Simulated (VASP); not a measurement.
Here is a VASP 6.6.1 calculation.

Contents of INCAR:

```
SYSTEM = B2W
ALGO = Normal
EDIFF = 1E-8
ENCUT = 420
GGA_COMPAT = .False.
ISIF = 2
ISMEAR = -1
LASPH = .True.
LCHARG = .False.
LEFG = .True.
LREAL = .False.
LWAVE = .False.
NBANDS = 17
NELM = 120
PREC = Accurate
SIGMA = 0.05
```

File KPOINTS:

```
k-points
0
Gamma
  14 14 12
  0 0 0
```

POSCAR

```
B2W
1.0
    3.0200014205      0.0000000000      0.0000000000
   -1.5100007103      2.6153979496      0.0000000000
    0.0000000000      0.0000000000      2.9890000000
B W
2 1
Direct
    0.3333333333      0.6666666667      0.5000000000
    0.6666666667      0.3333333333      0.5000000000
    0.0000000000      0.0000000000      0.0000000000
```

Potentials or basis: VASP PAW LDA potentials, release 64 (B, W_sv).

The run is started by

```sh
$ cat potpaw_LDA.64/B/POTCAR potpaw_LDA.64/W_sv/POTCAR > POTCAR
$ mpirun -np 1 vasp_std > vasp.out
```

**Question.** Predict the pressure.

**Answer.** 34.1 GPa.

**Question.** Estimate the band gap on the k mesh.

**Answer.** Zero (bands 10 and 11 overlap by 5.09 eV).

Stress tensor (GPa, compression positive):
```
26.07  0.00  0.00
 0.00 26.07  0.00
 0.00  0.00 50.03
```

Caveat: the cell differs from its parent crystal (zz strain of -2 %); the stress differs along the axes, from 26 to 50 GPa; without QUAD_EFG the Cq values of the log hold for a quadrupole moment of 1 mb, not for the nuclei; spin-orbit coupling is left out, which moves the levels of the heavy elements.

Time and hardware: the VASP run behind this (3 atoms in its input) took 32 s of wall time on one MPI rank of Intel Xeon 8481C. The host was shared, so the time is rough.
